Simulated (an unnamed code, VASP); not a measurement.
ZrSe3 in VASP and in the unnamed code

```
Zr Se
1.0
     5.26403    0.00000    0.03651
     0.00000    3.67142    0.00000
    -1.13298    0.00000    9.18350
Zr Se
2 6
Direct
  0.28303 0.25000 0.66252
  0.71697 0.75000 0.33748
  0.76188 0.25000 0.55630
  0.23812 0.75000 0.44370
  0.45074 0.25000 0.16884
  0.54926 0.75000 0.83116
  0.90622 0.25000 0.16284
  0.09378 0.75000 0.83716
```

Alike in both runs: functional LDA; k mesh 8 × 10 × 4; occupations gaussian, width 0.1 eV; no spin polarisation.

The unnamed code relaxed the structure, and its values are those at the end. VASP's run is a single point on that final structure, the one shown.

|  | VASP | unnamed code |
| --- | --- | --- |
| version | VASP 6.6.1 | unnamed code |
| potentials or method | VASP PAW LDA potentials, release 64 (Zr_sv, Se) | scalar-relativistic, plane waves, PAW |
| plane-wave cutoff (eV) | 520 | 420 |
| valence electrons in the cell | 60 | 120 |

|  | VASP | unnamed code | unnamed code less VASP |
| --- | --- | --- | --- |
| gap on the k mesh at the Fermi level (eV) | none | none | - |
| pressure (GPa) | 0.3 | 0.0 | -0.28 |
| rms of the force components (eV/Å) | 0.023 | 0.001 | -0.0228 |

LDA's correlation is that of Perdew and Zunger in VASP and of Perdew and Wang (1992) in the unnamed code. A gap of «none» marks a metal or a gap that the smearing closes. VASP's potentials hold 60 valence electrons a cell and the unnamed code's 120, so a difference there can come from the potentials and not from the codes.

Time and hardware:

- unnamed code: 182 s of wall time on 4 threads of an Arm Neoverse V2, started by `dft run input.yaml --threads 4 --pin off --max-ram 10240MiB --backend cpu --events-out ev --progress --plain --runs-dir out`.

Each run was timed once on a host shared with other jobs, which can slow it. The unnamed code's time covers its whole relaxation, of 9 steps. The unnamed code was a development build. These times show the scale of the cost.
